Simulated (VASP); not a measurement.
Input of a VASP 6.6.1 run:

The input INCAR:

```
SYSTEM = MgO
PREC = Accurate
ENCUT = 520
EDIFF = 1E-6
ISMEAR = 0
SIGMA = 0.02
LREAL = .FALSE.
LASPH = .TRUE.
NELM = 120
ALGO = Normal
ISIF = 2
LWAVE = .FALSE.
LCHARG = .TRUE.
LDIPOL = .TRUE.
IDIPOL = 3
DIPOL = 0.5 0.5 0.500
LELF = .TRUE.
LVHAR = .TRUE.
LVACPOTAV = .TRUE.
NBANDS = 11
GGA_COMPAT = .FALSE.
NELMDL = -8
```

KPOINTS

```
Automatic mesh
0
G
  9 9 1
  0 0 0
```

File POSCAR:

```
MgO
1.0
    3.3330000000      0.0000000000      0.0000000000
   -1.6665000000      2.8864626708      0.0000000000
    0.0000000000      0.0000000000     28.0000000000
Mg O
1 1
Direct
    0.3333333333      0.6666666667      0.5000000000
    0.6666666667      0.3333333333      0.5000000000
```

Potentials or basis: VASP PAW LDA potentials, release 64 (Mg, O).

The run is started by

```bash
$ cat potpaw_LDA.64/Mg/POTCAR potpaw_LDA.64/O/POTCAR > POTCAR
$ mpirun -np 1 vasp_std > vasp.out
```

**Question.** What does it give for the band gap on the k mesh?

**Answer.** 3.29 eV (least direct gap 3.67 eV).

**Question.** What does it give for the ionisation potential of the upper face?

**Answer.** 5.89 eV.

Time and hardware: the LDA single point behind this (2 atoms in its input) took 69 s (wall time) on one MPI rank of Intel Xeon Platinum 8259CL (Skylake/Cascade Lake). The host was shared with other jobs, which can slow a run.
